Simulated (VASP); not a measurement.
# MgF2 (rutile type) (P4_2/mnm) in VASP: further runs

The runs below take MgF2 (rutile type) through single point, with LDA.

Everything below comes from runs of VASP 6.6.1. Logs are shortened: lines on timing, memory, paths and dates and some standing lists are left out, and cuts for length are marked.

## Step 1: The cell of the first run

The structure is tetragonal, space group P4_2/mnm (No. 136). The conventional cell has a = 3.855 Å, b = 3.855 Å, c = 2.609 Å, α = 90.00°, β = 90.00°, γ = 90.00°. Mg (site symmetry mmm) has 6 F at 1.64 to 1.70 Å within 2.2 Å. F (site symmetry m2m) has 3 Mg at 1.64 to 1.70 Å and 1 F at 2.17 Å within 2.2 Å.

## Step 2: Single point, LDA (6.46 Å³/atom)

File INCAR:

```
SYSTEM = MgF2
ALGO = Normal ; EDIFF = 1E-6
ENCUT = 840 ; GGA_COMPAT = .FALSE.
ISIF = 2 ; ISMEAR = -1
LASPH = .TRUE. ; LCHARG = .FALSE.
LREAL = .FALSE. ; LWAVE = .FALSE.
NBANDS = 33 ; NELM = 120
PREC = Accurate ; SIGMA = 0.1
```

File KPOINTS:

```
k-points
0
G
  7 7 10
  0 0 0
```

File POSCAR:

```
MgF2
1.0
    3.8547912184      0.0000000000      0.0000000000
    0.0000000000      3.8547912184      0.0000000000
    0.0000000000      0.0000000000      2.6088001243
Mg F
2 4
Direct
    0.0000000000      0.0000000000      0.0000000000
    0.5000000000      0.5000000000      0.5000000000
    0.3005144129      0.3005144129      0.0000000000
    0.6994855871      0.6994855871      0.0000000000
    0.8005144129      0.1994855871      0.5000000000
    0.1994855871      0.8005144129      0.5000000000
```

Potentials or basis: VASP PAW LDA potentials, release 64 (Mg_sv, F).

Started as:

```sh
cat potpaw_LDA.64/Mg_sv/POTCAR potpaw_LDA.64/F/POTCAR > POTCAR
mpirun -np 1 vasp_std > vasp.out
```

OUTCAR:

```text
SYSTEM = MgF2
   EDIFF = 1E-6
   ENCUT = 840
   ISIF = 2
   ISMEAR = -1
   LASPH = .TRUE.
   LREAL = .FALSE.
   NELM = 120
   PREC = Accurate

 ion  position               nearest neighbor table
   1  0.000  0.000  0.000-   3 1.64   4 1.64   5 1.70   6 1.70   5 1.70   6 1.70
   2  0.500  0.500  0.500-   5 1.64   6 1.64   3 1.70   4 1.70   3 1.70   4 1.70
   3  0.301  0.301  0.000-   1 1.64   2 1.70   2 1.70
   4  0.699  0.699  0.000-   1 1.64   2 1.70   2 1.70
   5  0.801  0.199  0.500-   2 1.64   1 1.70   1 1.70
   6  0.199  0.801  0.500-   2 1.64   1 1.70   1 1.70

  LATTYP: Found a simple tetragonal cell.
 ALAT       =     3.8547912184
 C/A-ratio  =     0.6767682026

  Lattice vectors:

 A1 = (   3.8547912184,   0.0000000000,   0.0000000000)
 A2 = (   0.0000000000,   3.8547912184,   0.0000000000)
 A3 = (   0.0000000000,   0.0000000000,   2.6088001243)

Analysis of symmetry for initial positions (statically):
=====================================================================
 Subroutine PRICEL returns:
 Original cell was already a primitive cell.

 Routine SETGRP: Setting up the symmetry group for a
 simple tetragonal supercell.

 Subroutine GETGRP returns: Found 16 space group operations
 (whereof  8 operations were pure point group operations)
 out of a pool of 16 trial point group operations.

The static configuration has the point symmetry D_2h.
 The point group associated with its full space group is D_4h.

Analysis of symmetry for dynamics (positions and initial velocities):
=====================================================================
 Subroutine PRICEL returns:
 Original cell was already a primitive cell.

 Routine SETGRP: Setting up the symmetry group for a
 simple tetragonal supercell.

 Subroutine GETGRP returns: Found 16 space group operations
 (whereof  8 operations were pure point group operations)
 out of a pool of 16 trial point group operations.

The dynamic configuration has the point symmetry D_2h.
 The point group associated with its full space group is D_4h.

 Subroutine INISYM returns: Found 16 space group operations
 (whereof  8 operations are pure point group operations),
 and found     1 'primitive' translations

----------------------------------------------------------------------------------------

                                     Primitive cell

  volume of cell :      38.7652

[... 90 lines left out ...]
   ISPIN  =      1    spin polarized calculation?
   LNONCOLLINEAR =      F non collinear calculations
   LSORBIT =      F    spin-orbit coupling
   LASPH  =      T    aspherical Exc in radial PAW
   ENCUT  =  840.0 eV  61.74 Ry    7.86 a.u.   9.11  9.11  6.17*2*pi/ulx,y,z
   NELM   =    120;   NELMIN=  2; NELMDL= -5     # of ELM steps
   EDIFF  = 0.1E-05   stopping-criterion for ELM
   LREAL  =      F    real-space projection
   EDIFFG = 0.1E-04   stopping-criterion for IOM
   NSW    =      0    number of steps for IOM
   IBRION =     -1    ionic relax: 0-MD 1-quasi-New 2-CG
   NFREE  =      0    steps in history (QN), initial steepest desc. (CG)
   ISIF   =      2    stress and relaxation
   ISYM   =      2    0-nonsym 1-usesym 2-fastsym
   POTIM  = 0.5000    time-step for ionic-motion
   TEBEG  =    0.0;   TEEND  =   0.0 temperature during run
   PSTRESS=    0.0 pullay stress
   NELECT =      48.0000    total number of electrons
   NUPDOWN=      -1.0000    fix difference up-down
   EMIN   =  10.00;   EMAX   =-10.00  energy-range for DOS
   EFERMI =   0.00;   METHOD = LEGACY
   ISMEAR =    -1;   SIGMA  =   0.10  broadening in eV -4-tet -1-fermi 0-gaus
   EFERMI_NEDOS =   21; number of points for ismear=-14 and -15
   IALGO  =     38    algorithm
   IMIX   =      4    mixing-type and parameters
     AMIX     =   0.40;   BMIX     =  1.00
     AMIX_MAG =   1.60;   BMIX_MAG =  1.00
  volume/ion in A,a.u.               =       6.46        43.60
  Fermi-wavevector in a.u.,A,eV,Ry     =   1.757955  3.322053 42.047519  3.090405
  Thomas-Fermi vector in A             =   2.827208
   LORBIT       =      0    0 simple, 1 ext, 2 COOP (PROOUT), +10 PAW based schemes
   GGA     = CA    functional components
   LHFCALC =     F    Hartree Fock is set to
   AEXX    =    0.0000 exact exchange contribution
   IVDW    =     0    specifies the selected vdW correction
   LEPSILON=     F    determine dielectric tensor
   LRPA    =     F    only Hartree local field effects (RPA)
 non-spin polarized calculation
  energy-cutoff  :      840.00
  volume of cell :       38.77
 maximum number of plane-waves:      2166
   NGX = 19   NGY = 19   NGZ = 13

 number of electron      47.9999968 magnetization

 Free energy of the ion-electron system (eV)
  ---------------------------------------------------
  ext. energy  EPLUGINS =         0.00000000
  ---------------------------------------------------
  free energy    TOTEN  =       -26.89279909 eV

  energy without entropy =      -26.89279909  energy(sigma->0) =      -26.89279909

 E-fermi :   4.6860     XC(G=0): -13.5964

 val. band max:        2.5528503089   @ k =   0.0000   0.0000   0.0000
 cond. band min:      13.6317088704   @ k =   0.0000   0.0000   0.0000
 fundamental gap:     11.0788585615
 Fermi energy:         4.6860227030

 k-point     1 :       0.0000    0.0000    0.0000
  band No.  band energies     occupation
      1     -65.7610      2.00000
      2     -65.7396      2.00000
      3     -33.5110      2.00000
      4     -33.5110      2.00000
      5     -33.2765      2.00000
      6     -33.2765      2.00000
[... 853 lines left out ...]
     32      25.3027      0.00000
     33      25.9781      0.00000

 [... further k-points ...]
[... 5 lines left out ...]
  --------------------------------------------------------------------------------------
  -------------------------------------------------------------------------------------
  Total       37.8381365     37.8381365     37.9826557     -0.0000000      0.0000000      0.0000000
  in kB     1563.8597199   1563.8597199   1569.8327347     -0.0000000      0.0000000      0.0000000
  external PRESSURE =    1565.8507249 kB  Pullay stress =       0.0000000 kB

 VOLUME and BASIS-vectors are now :
 -----------------------------------------------------------------------------
  energy-cutoff  :      840.00
  volume of cell :       38.77
      direct lattice vectors                 reciprocal lattice vectors
     3.854791218  0.000000000  0.000000000     0.259417422  0.000000000  0.000000000
     0.000000000  3.854791218  0.000000000     0.000000000  0.259417422  0.000000000
     0.000000000  0.000000000  2.608800124     0.000000000  0.000000000  0.383317982

 POSITION                                       TOTAL-FORCE (eV/Angst)
 -----------------------------------------------------------------------------------
      0.00000      0.00000      0.00000         0.000000      0.000000      0.000000
      1.92740      1.92740      1.30440         0.000000      0.000000      0.000000
      1.15842      1.15842      0.00000         0.006461      0.006461      0.000000
      2.69637      2.69637      0.00000        -0.006461     -0.006461     -0.000000
      3.08582      0.76898      1.30440         0.006461     -0.006461     -0.000000
      0.76898      3.08582      1.30440        -0.006461      0.006461      0.000000
 -----------------------------------------------------------------------------------
    total drift:                                0.000000      0.000000      0.000000

  FREE ENERGIE OF THE ION-ELECTRON SYSTEM (eV)
  ---------------------------------------------------
  free  energy   TOTEN  =       -26.8927990909 eV

  energy  without entropy=      -26.8927990908  energy(sigma->0) =      -26.89279909
```

OSZICAR:

```text
N       E                     dE             d eps       ncg     rms          rms(c)
DAV:   1     0.701776569905E+03    0.70178E+03   -0.41956E+04  3960   0.254E+03
DAV:   2     0.179309619658E+02   -0.68385E+03   -0.66214E+03  4408   0.683E+02
DAV:   3    -0.277828028247E+02   -0.45714E+02   -0.45394E+02  6015   0.159E+02
DAV:   4    -0.305868998665E+02   -0.28041E+01   -0.27984E+01  5122   0.330E+01
DAV:   5    -0.307011737168E+02   -0.11427E+00   -0.11425E+00  5078   0.440E+00    0.127E+01
DAV:   6    -0.270451704644E+02    0.36560E+01   -0.81140E+00  4723   0.212E+01    0.354E+00
DAV:   7    -0.269241020595E+02    0.12107E+00   -0.74447E-01  5027   0.598E+00    0.203E+00
DAV:   8    -0.268964503127E+02    0.27652E-01   -0.10093E-01  4908   0.309E+00    0.431E-01
DAV:   9    -0.268927781284E+02    0.36722E-02   -0.17453E-02  4974   0.123E+00    0.101E-01
DAV:  10    -0.268928310931E+02   -0.52965E-04   -0.10305E-03  5110   0.261E-01    0.755E-02
DAV:  11    -0.268928128770E+02    0.18216E-04   -0.69309E-05  4983   0.107E-01    0.336E-02
DAV:  12    -0.268927988486E+02    0.14028E-04   -0.58712E-05  4886   0.627E-02    0.373E-03
DAV:  13    -0.268927990909E+02   -0.24222E-06   -0.28804E-06  4350   0.134E-02
   1 F= -.26892799E+02 E0= -.26892799E+02  d E =-.390635E-10
```

stdout:

```text
POSCAR found type information on POSCAR MgF
 POSCAR found :  2 types and       6 ions
 scaLAPACK will be used
 LDA part: xc-table for (Slater(with rela. corr.)+CA(PZ))
 , standard interpolation
 POSCAR, INCAR and KPOINTS ok, starting setup
 FFT: planning ... GRIDC
 FFT: planning ... GRID_SOFT
 FFT: planning ... GRID
 WAVECAR not read
 entering main loop
```

Run time: 1.7 min. Hardware: 1 thread of AMD EPYC 7R13 (Zen 3), shared host; peak memory 0.2 GiB.

Results:

```
Free energy            : -26.8928 eV
Pressure               : 156.6 GPa
Largest force          : 0.009 eV/Å
Band gap on the k mesh : 11.08 eV
```

Forces on the atoms (eV/Å):
```
Mg   0.000  0.000  0.000
Mg   0.000  0.000  0.000
F    0.006  0.006  0.000
F   -0.006 -0.006  0.000
F    0.006 -0.006  0.000
F   -0.006  0.006  0.000
```

Caveat: the cell stands under pressure. A k mesh can miss the band edges.

## Step 3: Single point, LDA

This run uses another cell than the first one, of 7.50 Å³/atom.

File INCAR:

```
PREC     = Accurate       # precision mode
ENCUT    = 840            # plane-wave cutoff, eV
EDIFF    = 1E-6           # SCF threshold, eV
ISMEAR   = -1             # smearing method
SIGMA    = 0.1            # smearing width, eV
LREAL    = F              # projectors in reciprocal space
LASPH    = T              # aspherical terms in the spheres
NELM     = 120            # most SCF steps
ALGO     = Normal         # electronic algorithm
ISIF     = 2              # what is computed and relaxed
LWAVE    = F              # write WAVECAR
LCHARG   = F              # write CHGCAR
GGA      = CA             # functional
NBANDS   = 33             # bands
GGA_COMPAT= F
```

File KPOINTS:

```
regular mesh
0
Gamma
  7 7 10
```

File POSCAR:

```
MgF2
1.0
    4.0608321634      0.0000000000      0.0000000000
    0.0000000000      4.0608321634      0.0000000000
    0.0000000000      0.0000000000      2.7299409611
Mg F
2 4
Direct
    0.0000000000      0.0000000000      0.0000000000
    0.5000000000      0.5000000000      0.5000000000
    0.3006145910      0.3006145910      0.0000000000
    0.6993854090      0.6993854090      0.0000000000
    0.8006145910      0.1993854090      0.5000000000
    0.1993854090      0.8006145910      0.5000000000
```

Potentials or basis: VASP PAW LDA potentials, release 64 (Mg_sv, F).

Started as:

```sh
cat potpaw_LDA.64/Mg_sv/POTCAR potpaw_LDA.64/F/POTCAR > POTCAR
mpirun -np 1 vasp_std > vasp.out
```

Wall time 2.5 min (1 thread of Intel Xeon Platinum 8259CL at 2.50GHz (Skylake/Cascade Lake), shared host); peak memory 0.25 GiB.

Results (log left out):

* Free energy: -31.3266 eV
* Pressure: 77.9 GPa
* Band gap on the k mesh: 9.71 eV

Stress tensor (GPa, compression positive):
```
77.74  0.00  0.00
 0.00 77.74  0.00
 0.00  0.00 78.15
```

Levels at points of the mesh, in eV from the valence-band top:
```csv
k point,band 20,band 21,band 22,band 23,band 24,band 25,band 26,band 27,band 28,band 29
"(0.00, 0.00, 0.00)",-1.87,-0.80,-0.32,-0.32,0.00,9.71,14.43,14.43,14.71,17.16
"(0.00, 0.00, 0.50)",-2.25,-1.86,-1.86,-1.41,-1.41,14.69,14.69,17.22,17.22,17.31
```

Caveat: the cell stands under pressure. A k mesh can miss the band edges.

## Step 4: Single point, LDA

File INCAR:

```
PREC = Accurate
ENCUT = 840
EDIFF = 1E-6
ISMEAR = -1
SIGMA = 0.1
LREAL = F
LASPH = T
NELM = 120
ALGO = Normal
ISIF = 2
LWAVE = F
LCHARG = F
NBANDS = 33
GGA_COMPAT = F
```

KPOINTS is that of step 3.

File POSCAR:

```
MgF2
1.0
    3.8547912184      0.0000000000      0.0000000000
    0.0000000000      3.8547912184      0.0000000000
    0.0000000000      0.0000000000      2.6088001243
Mg F
2 4
Direct
    0.0000000000      0.0000000000      0.0000000000
    0.5000000000      0.5000000000      0.5000000000
    0.3005144129      0.3005144129      0.0000000000
    0.6994855871      0.6994855871      0.0000000000
    0.8005144129      0.1994855871      0.5000000000
    0.1994855871      0.8005144129      0.5000000000
```

Potentials or basis: VASP PAW LDA potentials, release 64 (Mg_sv, F).

Started as:

```sh
cat potpaw_LDA.64/Mg_sv/POTCAR potpaw_LDA.64/F/POTCAR > POTCAR
mpirun -np 1 vasp_std > vasp.out
```

OUTCAR:

```text
PREC = Accurate
   ENCUT = 840
   EDIFF = 1E-6
   ISMEAR = -1
   LREAL = F
   LASPH = T
   NELM = 120
   ISIF = 2

 ion  position               nearest neighbor table
   1  0.000  0.000  0.000-   3 1.64   4 1.64   5 1.70   6 1.70   5 1.70   6 1.70
   2  0.500  0.500  0.500-   5 1.64   6 1.64   3 1.70   4 1.70   3 1.70   4 1.70
   3  0.301  0.301  0.000-   1 1.64   2 1.70   2 1.70
   4  0.699  0.699  0.000-   1 1.64   2 1.70   2 1.70
   5  0.801  0.199  0.500-   2 1.64   1 1.70   1 1.70
   6  0.199  0.801  0.500-   2 1.64   1 1.70   1 1.70

  LATTYP: Found a simple tetragonal cell.
[... 1070 lines left out ...]
  -------------------------------------------------------------------------------------
  Total       37.8381365     37.8381365     37.9826557     -0.0000000      0.0000000      0.0000000
  in kB     1563.8597199   1563.8597199   1569.8327347     -0.0000000      0.0000000      0.0000000
  external PRESSURE =    1565.8507249 kB  Pullay stress =       0.0000000 kB

 VOLUME and BASIS-vectors are now :
 -----------------------------------------------------------------------------
  energy-cutoff  :      840.00
  volume of cell :       38.77
      direct lattice vectors                 reciprocal lattice vectors
     3.854791218  0.000000000  0.000000000     0.259417422  0.000000000  0.000000000
     0.000000000  3.854791218  0.000000000     0.000000000  0.259417422  0.000000000
     0.000000000  0.000000000  2.608800124     0.000000000  0.000000000  0.383317982

 POSITION                                       TOTAL-FORCE (eV/Angst)
 -----------------------------------------------------------------------------------
      0.00000      0.00000      0.00000         0.000000      0.000000      0.000000
      1.92740      1.92740      1.30440         0.000000      0.000000      0.000000
      1.15842      1.15842      0.00000         0.006461      0.006461      0.000000
      2.69637      2.69637      0.00000        -0.006461     -0.006461     -0.000000
      3.08582      0.76898      1.30440         0.006461     -0.006461     -0.000000
      0.76898      3.08582      1.30440        -0.006461      0.006461      0.000000
 -----------------------------------------------------------------------------------
    total drift:                                0.000000      0.000000      0.000000

  FREE ENERGIE OF THE ION-ELECTRON SYSTEM (eV)
  ---------------------------------------------------
  free  energy   TOTEN  =       -26.8927990909 eV

  energy  without entropy=      -26.8927990908  energy(sigma->0) =      -26.89279909
```

OSZICAR:

```text
N       E                     dE             d eps       ncg     rms          rms(c)
DAV:   1     0.701776569905E+03    0.70178E+03   -0.41956E+04  3960   0.254E+03
DAV:   2     0.179309619658E+02   -0.68385E+03   -0.66214E+03  4408   0.683E+02
DAV:   3    -0.277828028247E+02   -0.45714E+02   -0.45394E+02  6015   0.159E+02
DAV:   4    -0.305868998665E+02   -0.28041E+01   -0.27984E+01  5122   0.330E+01
DAV:   5    -0.307011737168E+02   -0.11427E+00   -0.11425E+00  5078   0.440E+00    0.127E+01
DAV:   6    -0.270451704644E+02    0.36560E+01   -0.81140E+00  4723   0.212E+01    0.354E+00
DAV:   7    -0.269241020595E+02    0.12107E+00   -0.74447E-01  5027   0.598E+00    0.203E+00
DAV:   8    -0.268964503127E+02    0.27652E-01   -0.10093E-01  4908   0.309E+00    0.431E-01
DAV:   9    -0.268927781284E+02    0.36722E-02   -0.17453E-02  4974   0.123E+00    0.101E-01
DAV:  10    -0.268928310931E+02   -0.52965E-04   -0.10305E-03  5110   0.261E-01    0.755E-02
DAV:  11    -0.268928128770E+02    0.18216E-04   -0.69309E-05  4983   0.107E-01    0.336E-02
DAV:  12    -0.268927988486E+02    0.14028E-04   -0.58712E-05  4886   0.627E-02    0.373E-03
DAV:  13    -0.268927990909E+02   -0.24222E-06   -0.28804E-06  4350   0.134E-02
   1 F= -.26892799E+02 E0= -.26892799E+02  d E =-.390635E-10
```

stdout:

```text
POSCAR found type information on POSCAR MgF
 POSCAR found :  2 types and       6 ions
 scaLAPACK will be used
 LDA part: xc-table for (Slater(with rela. corr.)+CA(PZ))
 , standard interpolation
 POSCAR, INCAR and KPOINTS ok, starting setup
 FFT: planning ... GRIDC
 FFT: planning ... GRID_SOFT
 FFT: planning ... GRID
 WAVECAR not read
 entering main loop
```

Wall time 2.5 min (1 thread of AMD EPYC 7R43 (Zen 3), shared host); peak memory 0.2 GiB.

Results:

```
Free energy            : -26.8928 eV
Pressure               : 156.6 GPa
Largest force          : 0.009 eV/Å
Band gap on the k mesh : 11.08 eV
```

Forces on the atoms (eV/Å):
```
Mg   0.000  0.000  0.000
Mg   0.000  0.000  0.000
F    0.006  0.006  0.000
F   -0.006 -0.006  0.000
F    0.006 -0.006  0.000
F   -0.006  0.006  0.000
```

Levels at points of the mesh, in eV from the valence-band top:
```
           k point  band 22  band 23  band 24  band 25  band 26  band 27
(0.00, 0.00, 0.00)    -0.26    -0.26     0.00    11.08    15.13    15.59
(0.00, 0.00, 0.50)    -1.97    -1.67    -1.67    16.04    16.04    18.37
```

Caveat: the cell stands under pressure.
